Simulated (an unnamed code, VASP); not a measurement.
**One calculation of Rb2H, two programs**

```xyz
6
Lattice="5.0763 0.0000 0.0000 0.0000 5.0763 0.0000 0.0000 0.0000 7.3080" Properties=species:S:1:pos:R:3 pbc="T T T"
Rb    0.0000    2.5382    1.4835
Rb    0.0000    2.5382    5.1375
Rb    2.5382    0.0000    2.1705
Rb    2.5382    0.0000    5.8244
H     0.0000    0.0000    0.0000
H     2.5382    2.5382    3.6540
```

Alike in both runs: task relaxation of cell and atoms; functional PBE; k mesh 8 × 8 × 6; occupations gaussian, width 0.1 eV; no spin polarisation.

|  | VASP | unnamed code |
| --- | --- | --- |
| version | VASP 6.6.1 | unnamed code |
| potentials or method | VASP PAW PBE potentials, release 64 (Rb_sv, H), cutoff 600 eV | scalar-relativistic, plane waves, PAW |
| valence electrons in the cell | 38 | 38 |

|  | VASP | unnamed code | unnamed code less VASP |
| --- | --- | --- | --- |
| gap on the k mesh at the Fermi level, each at its own relaxed structure (eV) | none | none | - |
| relaxed volume (Å³/atom) | 51.80 | 53.51 | +1.708 |
| relaxed length of the cell vector where the two differ most in proportion (Å) | 14.199 | 15.651 | +1.4520 |

A gap of «none» marks a metal or a gap that the smearing closes. One of these differences is far larger than is usual between the two programs; its cause wasn't traced.

Noted on VASP's run: the volume moved by over 15 %.

Time and hardware:

- unnamed code: 22 min of wall time on 1 thread of an Arm Neoverse N1, started by `dft run input.yaml --threads 1 --pin off --max-ram 2560MiB --backend cpu --events-out ev --progress --plain --runs-dir out`.

Each run was timed once on a shared host, so it is rough. The unnamed code's time covers its whole relaxation, of 30 steps. The unnamed code was a development build. These times show the scale of the cost.
